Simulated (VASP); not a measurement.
# Ir (I4/mmm) in VASP: single point with r2SCAN

Aim: the single point of Ir with r2SCAN.

Program: VASP 6.6.1. These are calculated values, not measurements. Logs are shortened: lines on timing, memory, paths and dates and some standing lists are left out, and cuts for length are marked.

### Step 1. The cell of the first run

Symmetry: I4/mmm, No. 139, tetragonal system. Conventional cell: a = 2.783 Å, b = 2.783 Å, c = 3.647 Å, α = 90.00°, β = 90.00°, γ = 90.00°. Ir (site symmetry 4/mmm) has 12 Ir at 2.68 to 2.78 Å within 3.5 Å.

### Step 2. Single point, r2SCAN (strain +0.025 along x and y, -0.050 along z)

The input, POSCAR:

```
Ir
1.0
    0.0000000000      1.9676925000      1.8237150000
    1.9676925000      0.0000000000      1.8237150000
    1.9676925000      1.9676925000      0.0000000000
Ir
1
Direct
    0.0000000000      0.0000000000      0.0000000000
```

The input, INCAR.step1:

```
  PREC = Accurate
  ENCUT = 620
  ISMEAR = 0
  SIGMA = 0.15
  LREAL = False
  LASPH = True
  NELM = 120
  NBANDS = 14
  GGA = PE
  ALGO = Normal
  EDIFF = 1E-5
  LWAVE = True
  LCHARG = False
  GGA_COMPAT = False
```

The input, INCAR.step2:

```
  PREC = Accurate
  ENCUT = 620
  EDIFF = 1E-6
  ISMEAR = 0
  SIGMA = 0.15
  LREAL = False
  LASPH = True
  NELM = 120
  ALGO = Normal
  ISIF = 2
  LWAVE = False
  LCHARG = False
  METAGGA = R2SCAN
  LMIXTAU = True
  NBANDS = 14
  ISTART = 1
  GGA_COMPAT = False
```

The input, KPOINTS:

```
regular mesh
0
Gamma
  22 22 22
```

Potentials or basis: VASP PAW PBE potentials, release 64 (Ir_sv_GW).

Command:

```bash
$ cat potpaw_PBE.64/Ir_sv_GW/POTCAR > POTCAR
$ cp INCAR.step1 INCAR
$ mpirun -np 1 vasp_std > vasp.out
$ cp INCAR.step2 INCAR
$ mpirun -np 1 vasp_std > vasp.out
```

OUTCAR:

```text
PREC = Accurate
   ENCUT = 620
   EDIFF = 1E-6
   ISMEAR = 0
   LREAL = False
   LASPH = True
   NELM = 120
   ISIF = 2
   METAGGA = R2SCAN
   ISTART = 1

 ion  position               nearest neighbor table
   1  0.000  0.000  0.000-

  LATTYP: Found a body centered tetragonal cell.
 ALAT       =     2.7827374201
 C/A-ratio  =     1.3107345212

  Lattice vectors:

 A1 = (   0.0000000000,  -1.9676925000,  -1.8237150000)
 A2 = (   0.0000000000,   1.9676925000,  -1.8237150000)
 A3 = (   1.9676925000,   0.0000000000,   1.8237150000)

Analysis of symmetry for initial positions (statically):
=====================================================================
 Subroutine PRICEL returns:
 Original cell was already a primitive cell.

 Routine SETGRP: Setting up the symmetry group for a
 body centered tetragonal supercell.

 Subroutine GETGRP returns: Found 16 space group operations
 (whereof 16 operations were pure point group operations)
 out of a pool of 16 trial point group operations.

The static configuration has the point symmetry D_4h.

Analysis of symmetry for dynamics (positions and initial velocities):
=====================================================================
 Subroutine PRICEL returns:
 Original cell was already a primitive cell.

 Routine SETGRP: Setting up the symmetry group for a
 body centered tetragonal supercell.

 Subroutine GETGRP returns: Found 16 space group operations
 (whereof 16 operations were pure point group operations)
 out of a pool of 16 trial point group operations.

The dynamic configuration has the point symmetry D_4h.

 Subroutine INISYM returns: Found 16 space group operations
 (whereof 16 operations are pure point group operations),
 and found     1 'primitive' translations

----------------------------------------------------------------------------------------

                                     Primitive cell

  volume of cell :      14.1222

  direct lattice vectors                    reciprocal lattice vectors
     0.000000000  1.967692500  1.823715000    -0.254104745  0.254104745  0.274165645
     1.967692500  0.000000000  1.823715000     0.254104745 -0.254104745  0.274165645
     1.967692500  1.967692500  0.000000000     0.254104745  0.254104745 -0.274165645

  length of vectors
     2.682862310  2.682862310  2.782737420     0.452001376  0.452001376  0.452001376

  position of ions in fractional coordinates (direct lattice)
     0.000000000  0.000000000  0.000000000

  ion indices of the primitive-cell ions
   primitive index   ion index
                 1           1

----------------------------------------------------------------------------------------

 KPOINTS: regular mesh

Automatic generation of k-mesh.
 Grid dimensions read from file:
 generate k-points for:   22   22   22

 Generating k-lattice:

  Cartesian coordinates                     Fractional coordinates (reciprocal lattice)
    -0.011550216  0.011550216  0.012462075     0.045454545  0.000000000  0.000000000
     0.011550216 -0.011550216  0.012462075     0.000000000  0.045454545  0.000000000
     0.011550216  0.011550216 -0.012462075     0.000000000  0.000000000  0.045454545

  Length of vectors
     0.020545517  0.020545517  0.020545517

  Shift w.r.t. Gamma in fractional coordinates (k-lattice)
     0.000000000  0.000000000  0.000000000

 Subroutine IBZKPT returns following result:
 ===========================================

 Found    834 irreducible k-points:

 Following reciprocal coordinates:
            Coordinates               Weight
  0.000000  0.000000  0.000000      1.000000
  0.045455  0.000000  0.000000      8.000000
  0.090909  0.000000  0.000000      8.000000
  0.136364  0.000000  0.000000      8.000000
  0.181818  0.000000  0.000000      8.000000
  0.227273 -0.000000  0.000000      8.000000
[... 16 lines left out ...]
  0.500000  0.045455  0.000000      8.000000
 -0.454545  0.045455  0.000000      8.000000
 [... further k-points ...]
   k-points           NKPTS =    834   k-points in BZ     NKDIM =    834   number of bands    NBANDS=     14
   number of dos      NEDOS =    301   number of ions     NIONS =      1
   total plane-waves  NPLWV =  13824
   dimension x,y,z NGX =    24 NGY =   24 NGZ =   24
   dimension x,y,z NGXF=    48 NGYF=   48 NGZF=   48
   ions per type =               1
   NGX,Y,Z   is equivalent  to a cutoff of  14.87, 14.87, 14.34 a.u.
   NGXF,Y,Z  is equivalent  to a cutoff of  29.74, 29.74, 28.68 a.u.
 SYSTEM =  unknown system
   PREC   = accura    normal or accurate (medium, high low for compatibility)
   ISTART =      1    job   : 0-new  1-cont  2-samecut
   ICHARG =      0    charge: 1-file 2-atom 10-const
   ISPIN  =      1    spin polarized calculation?
   LNONCOLLINEAR =      F non collinear calculations
   LSORBIT =      F    spin-orbit coupling
   LASPH  =      T    aspherical Exc in radial PAW
   ENCUT  =  620.0 eV  45.57 Ry    6.75 a.u.   5.45  5.45  5.65*2*pi/ulx,y,z
   NELM   =    120;   NELMIN=  2; NELMDL=  0     # of ELM steps
   EDIFF  = 0.1E-05   stopping-criterion for ELM
   LREAL  =      F    real-space projection
   EDIFFG = 0.1E-04   stopping-criterion for IOM
   NSW    =      0    number of steps for IOM
   IBRION =     -1    ionic relax: 0-MD 1-quasi-New 2-CG
   NFREE  =      0    steps in history (QN), initial steepest desc. (CG)
   ISIF   =      2    stress and relaxation
   ISYM   =      2    0-nonsym 1-usesym 2-fastsym
   POTIM  = 0.5000    time-step for ionic-motion
   TEBEG  =    0.0;   TEEND  =   0.0 temperature during run
   PSTRESS=    0.0 pullay stress
   NELECT =      17.0000    total number of electrons
   NUPDOWN=      -1.0000    fix difference up-down
   EMIN   =  10.00;   EMAX   =-10.00  energy-range for DOS
   EFERMI =   0.00;   METHOD = LEGACY
   ISMEAR =     0;   SIGMA  =   0.15  broadening in eV -4-tet -1-fermi 0-gaus
   EFERMI_NEDOS =   21; number of points for ismear=-14 and -15
   IALGO  =     38    algorithm
   IMIX   =      4    mixing-type and parameters
     AMIX     =   0.40;   BMIX     =  1.00
     AMIX_MAG =   1.60;   BMIX_MAG =  1.00
  volume/ion in A,a.u.               =      14.12        95.30
  Fermi-wavevector in a.u.,A,eV,Ry     =   1.741502  3.290962 41.264150  3.032829
  Thomas-Fermi vector in A             =   2.813947
   LORBIT       =      0    0 simple, 1 ext, 2 COOP (PROOUT), +10 PAW based schemes
   METAGGA = R2SCAN    functional components
   LHFCALC =     F    Hartree Fock is set to
   AEXX    =    0.0000 exact exchange contribution
   IVDW    =     0    specifies the selected vdW correction
   LEPSILON=     F    determine dielectric tensor
   LRPA    =     F    only Hartree local field effects (RPA)
 non-spin polarized calculation
 Gauss-broadening in eV      SIGMA  =   0.15
  energy-cutoff  :      620.00
  volume of cell :       14.12
 maximum number of plane-waves:       515
 NGX is ok and might be reduce to    24

 number of electron      17.0000000 magnetization

 Free energy of the ion-electron system (eV)
  ---------------------------------------------------
  ext. energy  EPLUGINS =         0.00000000
  ---------------------------------------------------
  free energy    TOTEN  =       -52.84655253 eV

  energy without entropy =      -52.83499443  energy(sigma->0) =      -52.84077348

 E-fermi :  12.6533     XC(G=0): -15.9105

 val. band max:       12.6527620292   @ k =  -0.2273   0.1364   0.3636
 cond. band min:      12.6560380631   @ k =  -0.3636   0.2727   0.0000
 fundamental gap:      0.0032760339
 Fermi energy:        12.6533277612

 k-point     1 :       0.0000    0.0000    0.0000
  band No.  band energies     occupation
      1     -82.3525      2.00000
      2     -38.1668      2.00000
      3     -38.1668      2.00000
      4     -38.0972      2.00000
      5       1.1799      2.00000
      6       8.4123      2.00000
      7       8.4123      2.00000
      8       9.3843      2.00000
      9      10.7294      2.00000
     10      11.9884      2.00000
     11      27.0671      0.00000
     12      31.9477      0.00000
     13      31.9477      0.00000
     14      34.5863      0.00000

 k-point     2 :       0.0455    0.0000    0.0000
  band No.  band energies     occupation
      1     -82.3510      2.00000
      2     -38.1791      2.00000
      3     -38.1702      2.00000
      4     -38.1044      2.00000
      5       1.2774      2.00000
      6       8.4001      2.00000
      7       8.4534      2.00000
      8       9.3829      2.00000
      9      10.7137      2.00000
     10      11.9505      2.00000
     11      27.2355      0.00000
     12      31.7840      0.00000
     13      32.1046      0.00000
     14      34.4194      0.00000

 k-point     3 :       0.0909    0.0000    0.0000
  band No.  band energies     occupation
      1     -82.3464      2.00000
      2     -38.2223      2.00000
      3     -38.1801      2.00000
      4     -38.1181      2.00000
      5       1.5630      2.00000
      6       8.3467      2.00000
      7       8.5612      2.00000
      8       9.4031      2.00000
      9      10.6858      2.00000
     10      11.8506      2.00000
     11      27.7117      0.00000
     12      31.1555      0.00000
     13      32.5676      0.00000
     14      34.4452      0.00000
[... 324 lines left out ...]
 k-point    23 :       0.5000    0.0455    0.0000
  band No.  band energies     occupation
      1     -82.2753      2.00000
      2     -38.9914      2.00000
      3     -38.3375      2.00000
      4     -38.2072      2.00000
      5       4.3718      2.00000
      6       8.0873      2.00000
      7       9.0214      2.00000
      8      11.4694      2.00000
      9      13.8754      0.00000
     10      13.9531      0.00000
     11      20.4782      0.00000
     12      26.8383      0.00000
     13      32.0560      0.00000
     14      33.4305      0.00000

 k-point    24 :      -0.4545    0.0455    0.0000
  band No.  band energies     occupation
      1     -82.2762      2.00000
      2     -38.9829      2.00000
      3     -38.3330      2.00000
      4     -38.2098      2.00000
      5       4.3750      2.00000
      6       8.0928      2.00000
      7       9.0162      2.00000
      8      11.4340      2.00000
      9      13.7838      0.00000
     10      13.8095      0.00000
     11      20.7054      0.00000
     12      26.8792      0.00000
     13      32.3881      0.00000
     14      33.3316      0.00000

 [... further k-points ...]

------------------------ aborting loop because EDIFF is reached ----------------------------------------

  FORCE on cell =-STRESS in cart. coord.  units (eV):
  Direction    XX          YY          ZZ          XY          YZ          ZX
  --------------------------------------------------------------------------------------
  -------------------------------------------------------------------------------------
  Total       -0.5847842     -0.5847842      1.8408921      0.0000000      0.0000000      0.0000000
  in kB      -66.3444842    -66.3444842    208.8514451      0.0000000      0.0000000      0.0000000
  external PRESSURE =      25.3874922 kB  Pullay stress =       0.0000000 kB

 VOLUME and BASIS-vectors are now :
 -----------------------------------------------------------------------------
  energy-cutoff  :      620.00
  volume of cell :       14.12
      direct lattice vectors                 reciprocal lattice vectors
     0.000000000  1.967692500  1.823715000    -0.254104745  0.254104745  0.274165645
     1.967692500  0.000000000  1.823715000     0.254104745 -0.254104745  0.274165645
     1.967692500  1.967692500  0.000000000     0.254104745  0.254104745 -0.274165645

 POSITION                                       TOTAL-FORCE (eV/Angst)
 -----------------------------------------------------------------------------------
      0.00000      0.00000      0.00000        -0.000000      0.000000      0.000000
 -----------------------------------------------------------------------------------
    total drift:                                0.000000     -0.000000     -0.000000

  FREE ENERGIE OF THE ION-ELECTRON SYSTEM (eV)
  ---------------------------------------------------
  free  energy   TOTEN  =       -52.8465525256 eV

  energy  without entropy=      -52.8349944298  energy(sigma->0) =      -52.84077348
```

It took 5 min on 1 thread of Intel Xeon Platinum 8488C (Sapphire Rapids), shared host; peak memory 0.34 GiB.

What came out:

```yaml
Free_energy: -52.8466 eV
Pressure: 2.5 GPa
Band_gap_on_the_k_mesh: zero (an odd number of electrons rules out a gap without spin polarisation)
```

Stress tensor (GPa, compression positive):
```
-6.63  0.00  0.00
 0.00 -6.63  0.00
 0.00  0.00 20.89
```

Caveat: the cell differs from its parent crystal (strain +0.025 along x and y, -0.050 along z); the stress differs along the axes, from -7 to 21 GPa; the PAW data sets were made with another functional, which shifts forces and pressure a little; spin-orbit coupling is left out, which moves the levels of the heavy elements.
